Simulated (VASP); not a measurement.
# SiC (P6_3mc) in VASP: a series of runs, part 2 of 2

VASP 6.6.1. The steps go on from the part before.

## 3. Single point, RPBE

This run uses another cell than the first one, of 10.66 Å³/atom.

File INCAR:

```
SYSTEM = SiC
  PREC = Accurate
  ENCUT = 600
  EDIFF = 1E-6
  ISMEAR = 0
  SIGMA = 0.02
  LREAL = .False.
  LASPH = .True.
  NELM = 120
  ALGO = Normal
  ISIF = 2
  LWAVE = .False.
  LCHARG = .True.
  GGA = RP
  LELF = .True.
  LVHAR = .True.
  NBANDS = 36
  GGA_COMPAT = .False.
```

File KPOINTS:

```
regular mesh
0
Gamma
  12 12 2
  0 0 0
```

File POSCAR:

```
SiC
1.0
    3.1105683721      0.0000000029      0.0000000000
   -1.5552841886      2.6938312290      0.0000000000
    0.0000000000      0.0000000000     15.2625423193
Si C
6 6
Direct
    0.3333333333      0.6666666667      0.8329986861
    0.6666666667      0.3333333333      0.3329986861
    0.6666666667      0.3333333333      0.6665020798
    0.3333333333      0.6666666667      0.1665020798
    0.0000000000      0.0000000000      0.4997214042
    0.0000000000      0.0000000000      0.9997214042
    0.0000000000      0.0000000000      0.8743726682
    0.0000000000      0.0000000000      0.3743726682
    0.3333333333      0.6666666667      0.7079976869
    0.6666666667      0.3333333333      0.2079976869
    0.6666666667      0.3333333333      0.5415084748
    0.3333333333      0.6666666667      0.0415084748
```

Potentials or basis: VASP PAW PBE potentials, release 64 (Si, C).

Launch:

```
$ cat potpaw_PBE.64/Si/POTCAR potpaw_PBE.64/C/POTCAR > POTCAR
$ mpirun -np 1 vasp_std > vasp.out
```

OUTCAR:

```text
SYSTEM = SiC
   PREC = Accurate
   ENCUT = 600
   EDIFF = 1E-6
   ISMEAR = 0
   LREAL = .False.
   LASPH = .True.
   NELM = 120
   ISIF = 2
   GGA = RP

 ion  position               nearest neighbor table
   1  0.333  0.667  0.833-   7 1.90   7 1.90   7 1.90   9 1.91   3 3.11   3 3.11   3 3.11   6 3.11
                             6 3.11   6 3.11
   2  0.667  0.333  0.333-   8 1.90   8 1.90   8 1.90  10 1.91   4 3.11   4 3.11   4 3.11   5 3.11
                             5 3.11   5 3.11
   3  0.667  0.333  0.667-   9 1.90   9 1.90   9 1.90  11 1.91   1 3.11   1 3.11   1 3.11   5 3.12
                             5 3.12   5 3.12
   4  0.333  0.667  0.167-  10 1.90  10 1.90  10 1.90  12 1.91   2 3.11   2 3.11   2 3.11   6 3.12
                             6 3.12   6 3.12
   5  0.000  0.000  0.500-  11 1.91  11 1.91  11 1.91   8 1.91   2 3.11   2 3.11   2 3.11   3 3.12
                             3 3.12   3 3.12
   6  0.000  0.000  1.000-  12 1.91  12 1.91  12 1.91   7 1.91   1 3.11   1 3.11   1 3.11   4 3.12
                             4 3.12   4 3.12
   7  0.000  0.000  0.874-   1 1.90   1 1.90   1 1.90   6 1.91
   8  0.000  0.000  0.374-   2 1.90   2 1.90   2 1.90   5 1.91
[... 1157 lines left out ...]
------------------------ aborting loop because EDIFF is reached ----------------------------------------

  FORCE on cell =-STRESS in cart. coord.  units (eV):
  Direction    XX          YY          ZZ          XY          YZ          ZX
  --------------------------------------------------------------------------------------
  -------------------------------------------------------------------------------------
  Total       -0.4903743     -0.4903743     -0.4916852      0.0000000     -0.0000000     -0.0000000
  in kB       -6.1432936     -6.1432936     -6.1597158      0.0000000     -0.0000000     -0.0000000
  external PRESSURE =      -6.1487677 kB  Pullay stress =       0.0000000 kB

 VOLUME and BASIS-vectors are now :
 -----------------------------------------------------------------------------
  energy-cutoff  :      600.00
  volume of cell :      127.89
      direct lattice vectors                 reciprocal lattice vectors
     3.110568372  0.000000003  0.000000000     0.321484655  0.185609252  0.000000000
    -1.555284189  2.693831229  0.000000000    -0.000000000  0.371218504  0.000000000
     0.000000000  0.000000000 15.262542319     0.000000000  0.000000000  0.065519884

 POSITION                                       TOTAL-FORCE (eV/Angst)
 -----------------------------------------------------------------------------------
     -0.00000      1.79589     12.71368         0.000000     -0.000000      0.000019
      1.55528      0.89794      5.08241        -0.000000      0.000000      0.000019
      1.55528      0.89794     10.17252         0.000000     -0.000000     -0.000053
     -0.00000      1.79589      2.54125        -0.000000      0.000000     -0.000053
      0.00000      0.00000      7.62702        -0.000000     -0.000000      0.000940
      0.00000      0.00000     15.25829        -0.000000     -0.000000      0.000940
      0.00000      0.00000     13.34515        -0.000000     -0.000000     -0.000402
      0.00000      0.00000      5.71388        -0.000000      0.000000     -0.000402
     -0.00000      1.79589     10.80584         0.000000     -0.000000     -0.000332
      1.55528      0.89794      3.17457        -0.000000     -0.000000     -0.000332
      1.55528      0.89794      8.26480        -0.000000      0.000000     -0.000171
     -0.00000      1.79589      0.63352         0.000000     -0.000000     -0.000171
 -----------------------------------------------------------------------------------
    total drift:                                0.000000      0.000000     -0.000430

  FREE ENERGIE OF THE ION-ELECTRON SYSTEM (eV)
  ---------------------------------------------------
  free  energy   TOTEN  =       -85.9659886286 eV

  energy  without entropy=      -85.9659886286  energy(sigma->0) =      -85.96598863
```

It took 5.5 min on 1 thread of Oxide Virtual Turin-like, shared host; peak memory 0.35 GiB.

Results:

```yaml
Free_energy: -85.9660 eV
Pressure: -0.6 GPa
Band_gap_on_the_k_mesh: 2.05 eV (least direct gap 3.13 eV)
```

Levels at points of the mesh, in eV from the valence-band top:
```tsv
k point	band 20	band 21	band 22	band 23	band 24	band 25	band 26	band 27	band 28	band 29
(0.00, 0.00, 0.00)	-0.30	-0.30	-0.03	0.00	0.00	4.96	5.14	5.53	5.99	6.04
(0.50, 0.00, 0.00)	-2.22	-1.78	-1.75	-1.63	-1.09	2.05	2.23	3.20	3.86	4.55
(0.00, 0.00, 0.50)	-0.63	-0.09	-0.09	-0.09	-0.09	5.03	5.03	5.77	5.77	6.36
(0.50, 0.00, 0.50)	-2.30	-1.68	-1.68	-1.29	-1.29	2.08	2.08	3.42	3.42	4.73
```

Caveat: the PAW data sets were made with another functional, which shifts forces and pressure a little. A k mesh can miss the band edges.

## 4. Relaxation of cell and atoms, RPBE

File INCAR:

```
SYSTEM = SiC
PREC     = Accurate       ! precision mode
ENCUT    = 600            ! plane-wave cutoff, eV
EDIFF    = 1E-7           ! SCF threshold, eV
ISMEAR   = 0              ! smearing method
SIGMA    = 0.02           ! smearing width, eV
LREAL    = .FALSE.        ! projectors in reciprocal space
LASPH    = .TRUE.         ! aspherical terms in the spheres
NELM     = 120            ! most SCF steps
ALGO     = Normal         ! electronic algorithm
ISIF     = 3              ! what is computed and relaxed
LWAVE    = .FALSE.        ! write WAVECAR
LCHARG   = .FALSE.        ! write CHGCAR
GGA      = RP             ! functional
IBRION   = 2              ! ionic algorithm
NSW      = 100            ! ionic steps
EDIFFG   = -0.002         ! ionic threshold
GGA_COMPAT= .FALSE.      
NELMIN   = 4
```

File KPOINTS:

```
Automatic mesh
0
G
  12 12 2
  0 0 0
```

File POSCAR:

```
SiC
1.0
    3.0766210100      0.0000000000      0.0000000000
   -1.5383105100      2.6644319500      0.0000000000
    0.0000000000      0.0000000000     15.0980843200
Si C
6 6
Direct
    0.3333333300      0.6666666700      0.8329861500
    0.6666666700      0.3333333300      0.3329861500
    0.6666666700      0.3333333300      0.6665006000
    0.3333333300      0.6666666700      0.1665006000
    0.0000000000      0.0000000000      0.4997294200
    0.0000000000      0.0000000000      0.9997294200
    0.0000000000      0.0000000000      0.8743664100
    0.0000000000      0.0000000000      0.3743664100
    0.3333333300      0.6666666700      0.7079967800
    0.6666666700      0.3333333300      0.2079967800
    0.6666666700      0.3333333300      0.5415216400
    0.3333333300      0.6666666700      0.0415216400
```

Launch:

```
$ cat potpaw_PBE.64/Si/POTCAR potpaw_PBE.64/C/POTCAR > POTCAR
$ mpirun -np 1 vasp_std > vasp.out
```

It took 14 min on 1 thread of Oxide Virtual Turin-like, shared host; peak memory 0.35 GiB.

Results (log left out):

| Property | Result |
| --- | --- |
| Free energy | -85.9622 eV |
| Relaxed volume | 10.63 Å³/atom |
| Relaxed cell | a = 3.108 Å, b = 3.108 Å, c = 15.248 Å, α = 90.00°, β = 90.00°, γ = 120.00° |
| Space group after relaxing (to 0.1 Å) | P6_3mc (No. 186) |
| Energy gained by relaxing | 6.2 meV/atom |
| Ionic steps | 8 |
| Pressure after relaxing | 0.0 GPa |
| Band gap on the k mesh | 2.05 eV (least direct gap 3.13 eV) |

The path:
| step | energy change (eV) | largest force (eV/Å) | pressure (GPa) | volume (Å³) |
| --- | --- | --- | --- | --- |
| 1 | 0.0000 | 0.0133 | 6.52 | 123.77 |
| 2 | -0.0007 | 0.0285 | -5.85 | 131.43 |
| 3 | -0.0743 | 0.0092 | -0.02 | 127.53 |
| 4 | -0.0742 | 0.0088 | 0.10 | 127.45 |
| 5 | -0.0742 | 0.0080 | 0.10 | 127.46 |
| 6 | -0.0743 | 0.0011 | 0.10 | 127.46 |
| 7 | -0.0743 | 0.0007 | 0.06 | 127.48 |
| 8 | -0.0743 | 0.0002 | 0.00 | 127.52 |

Final structure:
```
Si C
1.0
     3.10757    0.00000    0.00000
    -1.55379    2.69124    0.00000
     0.00000    0.00000   15.24762
Si C
6 6
Direct
  0.33333 0.66667 0.83300
  0.66667 0.33333 0.33300
  0.66667 0.33333 0.66650
  0.33333 0.66667 0.16650
  0.00000 0.00000 0.49972
  0.00000 0.00000 0.99972
  0.00000 0.00000 0.87437
  0.00000 0.00000 0.37437
  0.33333 0.66667 0.70800
  0.66667 0.33333 0.20800
  0.66667 0.33333 0.54151
  0.33333 0.66667 0.04151
```

Levels at points of the mesh, in eV from the valence-band top:
| k point | band 22 | band 23 | band 24 | band 25 | band 26 | band 27 |
| --- | --- | --- | --- | --- | --- | --- |
| (0.00, 0.00, 0.00) | -0.03 | 0.00 | 0.00 | 4.99 | 5.16 | 5.56 |
| (0.50, 0.00, 0.00) | -1.75 | -1.63 | -1.09 | 2.05 | 2.23 | 3.20 |
| (0.00, 0.00, 0.50) | -0.09 | -0.09 | -0.09 | 5.05 | 5.05 | 5.79 |
| (0.50, 0.00, 0.50) | -1.69 | -1.29 | -1.29 | 2.08 | 2.08 | 3.42 |

Caveat: the PAW data sets were made with another functional, which shifts forces and pressure a little. A k mesh can miss the band edges.

## 5. Overview

| task | cell | k mesh | smearing | gap on the mesh (eV) | pressure (GPa) |
| --- | --- | --- | --- | --- | --- |
| single point | a = 3.077, b = 3.077, c = 15.098 Å, angles 90.0, 90.0, 120.0°, 12 atoms | 6 × 6 × 2 | gaussian 0.1 eV | 2.03 | 6.5 |
| single point | a = 3.111, b = 3.111, c = 15.263 Å, angles 90.0, 90.0, 120.0°, 12 atoms | 12 × 12 × 2 | gaussian 0.02 eV | 2.05 | -0.6 |
| relaxation of cell and atoms | relaxed from a = 3.077, b = 3.077, c = 15.098 Å, angles 90.0, 90.0, 120.0°, 12 atoms | 12 × 12 × 2 | gaussian 0.02 eV | 2.05 | 0.0 |

Alike in all rows: level RPBE; potentials or basis VASP PAW PBE potentials, release 64 (Si, C); no spin polarisation; cutoff (eV) 600.

Caveats: the PAW data sets were made with another functional, which shifts forces and pressure a little; the cell stands under pressure (at least some runs).

Absolute energies hang on the potentials; compare differences alone.
